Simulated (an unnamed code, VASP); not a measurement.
Ga3AsP2 in VASP and in the unnamed code

File INCAR:

```
SYSTEM = Ga3AsP2
ALGO = Normal
EDIFF = 1E-6
ENCUT = 520
GGA = PE
ISIF = 2
ISMEAR = 0
LASPH = .TRUE.
LCHARG = .FALSE.
LREAL = .FALSE.
LWAVE = .FALSE.
NBANDS = 36
NELM = 80
PREC = Accurate
SIGMA = 0.1
```

File KPOINTS:

```
k-points
0
G
  6 6 6
  0 0 0
```

File POSCAR:

```
Ga3AsP2
1.0
   -1.9171652500      1.9171652500      8.1338432900
    1.9171652500     -1.9171652500      8.1338432900
    1.9171652500      1.9171652500     -8.1338432900
Ga P As
3 2 1
Direct
    0.8333333300      0.8333333300      0.0000000000
    0.5000000000      0.5000000000      0.0000000000
    0.1666666700      0.1666666700      0.0000000000
    0.4166666700      0.9166666700      0.5000000000
    0.0833333300      0.5833333300      0.5000000000
    0.7500000000      0.2500000000      0.5000000000
```

Input for the unnamed code:

```yaml
crystal:
  lattice:
    - [-1.91716525, 1.91716525, 8.13384329]
    - [1.91716525, -1.91716525, 8.13384329]
    - [1.91716525, 1.91716525, -8.13384329]
  atoms:
    - { symbol: Ga, position: [0.83333333, 0.83333333, 0.0] }
    - { symbol: Ga, position: [0.5, 0.5, 0.0] }
    - { symbol: Ga, position: [0.16666667, 0.16666667, 0.0] }
    - { symbol: P, position: [0.41666667, 0.91666667, 0.5] }
    - { symbol: P, position: [0.08333333, 0.58333333, 0.5] }
    - { symbol: As, position: [0.75, 0.25, 0.5] }
basis:
  ecutwfc: 420
kpoints:
  mp_grid: { grid: [6, 6, 6] }
hamiltonian:
  xc: pbe
scf:
  occupations: { method: gaussian, width: 0.1 }
  lower_state_search: "off"
output:
  forces: true
  stress: true
  eigenvalues: true
```

Alike in both runs: task single point; functional PBE; k mesh 6 × 6 × 6; occupations gaussian, width 0.1 eV; no spin polarisation.

|  | VASP | unnamed code |
| --- | --- | --- |
| version | VASP 6.6.1 | unnamed code |
| potentials or method | VASP PAW PBE potentials, release 64 (Ga_d, P, As) | scalar-relativistic, plane waves, PAW |
| plane-wave cutoff (eV) | 520 | 420 |
| valence electrons in the cell | 54 | 64 |

|  | VASP | unnamed code | unnamed code less VASP |
| --- | --- | --- | --- |
| gap on the k mesh at the Fermi level (eV) | 1.44 | 1.44 | +0.003 |
| least direct gap on the mesh (eV) | 1.59 | 1.59 | +0.002 |
| pressure (GPa) | 8.0 | 7.9 | -0.10 |
| traceless stress, the component that is largest in VASP (GPa) | -0.15 | -0.15 | +0.001 |
| rms of the force components (eV/Å) | 0.311 | 0.302 | -0.0087 |

Atom by atom the forces differ by 0.009 eV/Å (rms over components). VASP's potentials hold 54 valence electrons a cell and the unnamed code's 64, so a difference there can come from the potentials and not from the codes.

Run times:

|  | VASP | unnamed code |
| --- | --- | --- |
| wall time | not given | 19 s |
| run on | 1 core | 1 thread |
| processor | Intel Xeon 8259CL | Intel Xeon at 2.5 GHz (Skylake/Cascade Lake) |
| launch command | `mpirun -np 1 vasp_std > vasp.out` | `dft run input.yaml --threads 1 --pin off --max-ram 2560MiB --backend cpu --events-out ev --progress --plain --runs-dir out` |

Each time is that of a single run on a shared host, so it is rough. A time includes anything else that the run computed. The unnamed code was a development build.
